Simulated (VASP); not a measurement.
# Ti14N16O (a cell with a defect) in VASP: notebook, part 2 of 2

VASP 6.6.1. The steps go on from the part before.

## Step 4: Single point, PBE

Input file INCAR:

```
PREC = Accurate ; ENCUT = 520
EDIFF = 1E-6 ; ISMEAR = 1
SIGMA = 0.1 ; LREAL = Auto
LASPH = T ; NELM = 120
ALGO = Normal ; ISIF = 2
LWAVE = F ; LCHARG = F
GGA = PE ; NBANDS = 148
GGA_COMPAT = F
```

Input file KPOINTS:

```
regular mesh
0
Gamma
  1 1 1
```

Input file POSCAR:

```
Ti14N16O
1.0
   -4.2465873400      4.2465873400      4.2465873400
    4.2465873400     -4.2465873400      4.2465873400
    4.2465873400      4.2465873400     -4.2465873400
O Ti N
1 14 16
Direct
    0.1807354797      0.3201299988      0.0842120911
    0.0008583363      0.2463369798      0.7791994454
    0.0123121217      0.4882399287      0.4828712648
    0.0161978300      0.7370487757      0.2417276316
    0.2414849661     -0.0134329040      0.7377929027
    0.2618324812      0.2444378078      0.5030665400
    0.2522609131      0.7555365622     -0.0055428037
    0.5027236765     -0.0209266860      0.4792615428
    0.4996221272      0.2417278671      0.2556658825
    0.5033977471      0.5148303390      0.0062401872
    0.4999619294      0.7393986626      0.7270470975
    0.7724370741     -0.0049864746      0.2367350344
    0.7291937624      0.2408445696     -0.0132352158
    0.7696117466      0.5178028435      0.7487983280
    0.7555018284      0.7450327161      0.4998135750
    0.0008730540     -0.0021912890      0.4972096017
   -0.0149694319      0.2419049504      0.2600209089
   -0.0191241798      0.4991692930     -0.0165665967
    0.0021141682      0.7398537339      0.7381029163
    0.2572067669     -0.0034804418      0.2508630848
    0.2774958821      0.2343876201     -0.0182120356
    0.2500365388      0.4928330286      0.7481465105
    0.2501890141      0.7481838346      0.4972568161
    0.5025920414     -0.0027758760     -0.0012935092
    0.4983595840      0.2458319861      0.7462755964
    0.5075493161      0.4952032848      0.5040403808
    0.5110316417      0.7572519396      0.2450040272
    0.7432067793     -0.0049314893      0.7401973039
    0.7485351755      0.2446563362      0.4993222393
    0.7517435165      0.4941317185      0.2452173749
    0.7423132383      0.7365659174     -0.0063221354
```

Started as:

```sh
> cat potpaw_PBE.64/O/POTCAR potpaw_PBE.64/Ti_sv/POTCAR potpaw_PBE.64/N/POTCAR > POTCAR
> mpirun -np 1 vasp_gam > vasp.out
```

Run time: 5.1 min. Hardware: 1 thread of Intel Xeon 8259CL, shared host; peak memory 0.42 GiB.

It converged, with:

```yaml
Free_energy: -294.6054 eV
Pressure: 1.9 GPa
Largest_force: 0.443 eV/Å
```

Forces on the atoms (eV/Å):
```
O    0.336 -0.170  0.232
Ti  -0.052 -0.207  0.035
Ti   0.033  0.019 -0.054
Ti  -0.008  0.035 -0.021
Ti   0.042 -0.017  0.033
Ti  -0.059 -0.047  0.036
Ti   0.027 -0.016  0.004
Ti   0.031 -0.002 -0.072
Ti  -0.111  0.264  0.093
Ti   0.006 -0.018 -0.044
Ti   0.001 -0.031 -0.024
Ti   0.009  0.034 -0.046
Ti  -0.026  0.031 -0.005
Ti   0.103 -0.019 -0.032
Ti   0.004  0.006 -0.025
N   -0.015  0.007 -0.002
N   -0.002 -0.002 -0.023
N   -0.004 -0.025  0.000
N    0.023 -0.001  0.002
N   -0.013 -0.043  0.010
N   -0.172  0.168 -0.048
N   -0.005  0.018 -0.010
N   -0.017  0.000  0.009
N   -0.025  0.001 -0.006
N    0.002 -0.004 -0.011
N   -0.028 -0.032  0.001
N   -0.002 -0.004 -0.017
N   -0.013  0.036  0.001
N   -0.018  0.021 -0.002
N   -0.010 -0.004  0.008
N   -0.035  0.002 -0.023
```

Stress tensor (GPa, compression positive):
```
 2.80 -1.45  1.25
-1.45  2.74  0.66
 1.25  0.66  0.05
```

Levels at points of the mesh, in eV from the Fermi level:
| k point | band 124 | band 125 | band 126 | band 127 | band 128 | band 129 | band 130 | band 131 |
| --- | --- | --- | --- | --- | --- | --- | --- | --- |
| (0.00, 0.00, 0.00) | -1.47 | -0.85 | -0.65 | -0.08 | 0.30 | 0.69 | 0.91 | 0.96 |

Caveat: the k points lie up to 1.05 Å⁻¹ apart, too coarse for converged energies, forces and pressures.

## Step 5: Single point, PBE

Input file INCAR:

```
ALGO = Normal
EDIFF = 1E-6
ENCUT = 520
GGA = PE
GGA_COMPAT = F
ISIF = 2
ISMEAR = 1
LASPH = T
LCHARG = F
LREAL = Auto
LWAVE = F
NBANDS = 148
NELM = 120
PREC = Accurate
SIGMA = 0.1
```

Input file KPOINTS:

```
k-points
0
Gamma
  1 1 1
```

Input file POSCAR:

```
Ti14N16O
1.0
   -4.2465873400      4.2465873400      4.2465873400
    4.2465873400     -4.2465873400      4.2465873400
    4.2465873400      4.2465873400     -4.2465873400
O Ti N
1 14 16
Direct
    0.2197525743      0.3672662011      0.0581119568
   -0.0154982094      0.2631225760      0.7479642465
    0.0193395292      0.4985520915      0.4878595056
    0.0098891172      0.7350297427      0.2431208680
    0.2530329448      0.0074237258      0.7382424401
    0.2468044140      0.2371766831      0.4651883599
    0.2365765542      0.7599709465     -0.0178206626
    0.4938838724     -0.0321195560      0.4790410127
    0.5289233024      0.2460027114      0.2649946675
    0.4829051744      0.4989449952      0.0129203748
    0.4980455671      0.7452438268      0.7354265319
    0.7647976457     -0.0154134355      0.2381214418
    0.7661105823      0.2369351951      0.0052958996
    0.7323568906      0.5042001562      0.7622328804
    0.7669902299      0.7505299538      0.5196396125
    0.0082998411     -0.0009973891      0.4977708759
   -0.0055486908      0.2451806396      0.2548281510
   -0.0215762665      0.4998888119     -0.0236130784
    0.0046056983      0.7372240930      0.7329782130
    0.2626234693     -0.0054290653      0.2489390693
    0.2895355497      0.2231184535      0.0054759265
    0.2514948862      0.4967003693      0.7492659977
    0.2527807423      0.7479394030      0.4931448084
    0.5066887427     -0.0033707066     -0.0040408918
    0.5008967978      0.2466914998      0.7412486187
    0.5091457745      0.4946473090      0.4978072581
    0.5232441540      0.7682060296      0.2512923707
    0.7505555037     -0.0013835816      0.7408953939
    0.7573924054      0.2445515462      0.4973564255
    0.7559154547      0.4942468698      0.2446271363
    0.7379578587      0.7325526949     -0.0030993122
```

Started as:

```sh
> cat potpaw_PBE.64/O/POTCAR potpaw_PBE.64/Ti_sv/POTCAR potpaw_PBE.64/N/POTCAR > POTCAR
> mpirun -np 1 vasp_gam > vasp.out
```

Wall time 5.5 min (1 thread of Intel Xeon 8259CL, shared host); peak memory 0.42 GiB.

Results (log left out):

| Quantity | Value |
| --- | --- |
| Free energy | -295.2065 eV |
| Pressure | 3.5 GPa |
| Largest force | 0.333 eV/Å |

Forces in eV/Å, atoms in the order of the input:
```
O    0.294 -0.153 -0.031
Ti  -0.018 -0.028 -0.001
Ti   0.012 -0.004 -0.013
Ti   0.016 -0.016  0.009
Ti  -0.015  0.000 -0.011
Ti   0.011  0.009  0.009
Ti  -0.016  0.027 -0.009
Ti  -0.007 -0.004  0.015
Ti   0.003  0.010  0.010
Ti  -0.036  0.012  0.066
Ti   0.010  0.023  0.006
Ti   0.025 -0.004 -0.002
Ti  -0.001 -0.022  0.019
Ti  -0.023 -0.016  0.023
Ti  -0.026 -0.032  0.006
N    0.009 -0.001  0.003
N   -0.032  0.007  0.021
N   -0.006  0.022  0.005
N    0.024 -0.003 -0.012
N    0.017 -0.013 -0.004
N   -0.253  0.176 -0.069
N   -0.015  0.002  0.001
N   -0.010  0.003  0.005
N    0.003  0.003 -0.003
N   -0.007  0.001 -0.012
N   -0.008 -0.016 -0.004
N    0.031 -0.002 -0.019
N    0.003  0.019 -0.004
N    0.001  0.006 -0.010
N    0.008  0.001 -0.004
N    0.008 -0.005  0.011
```

Stress tensor (GPa, compression positive):
```
 3.79 -2.56  2.72
-2.56  8.25  0.67
 2.72  0.67 -1.54
```

Levels at points of the mesh, in eV from the Fermi level:
| k point | band 123 | band 124 | band 125 | band 126 | band 127 | band 128 | band 129 | band 130 | band 131 | band 132 |
| --- | --- | --- | --- | --- | --- | --- | --- | --- | --- | --- |
| (0.00, 0.00, 0.00) | -1.55 | -1.48 | -1.14 | -0.80 | -0.09 | 0.21 | 0.68 | 0.96 | 1.03 | 1.04 |

Caveat: the k points lie up to 1.05 Å⁻¹ apart, too coarse for converged energies, forces and pressures.

## Step 6: Summary

| cell | pressure (GPa) | largest force (eV/Å) |
| --- | --- | --- |
| as given, atomic positions A | 3.5 | 0.32 |
| as given, atomic positions B | 2.5 | 0.88 |
| as given, atomic positions C | 1.9 | 0.44 |
| as given, atomic positions D | 3.5 | 0.33 |

Alike in all rows: task single point; level PBE; potentials or basis VASP PAW PBE potentials, release 64 (O, Ti_sv, N); no spin polarisation; k mesh 1 × 1 × 1; cutoff (eV) 520; smearing methfessel-paxton 0.1 eV.

Caveats: all runs use coarse meshes.

Total energies depend on the potentials used, so only differences within one code and one set of settings carry meaning.
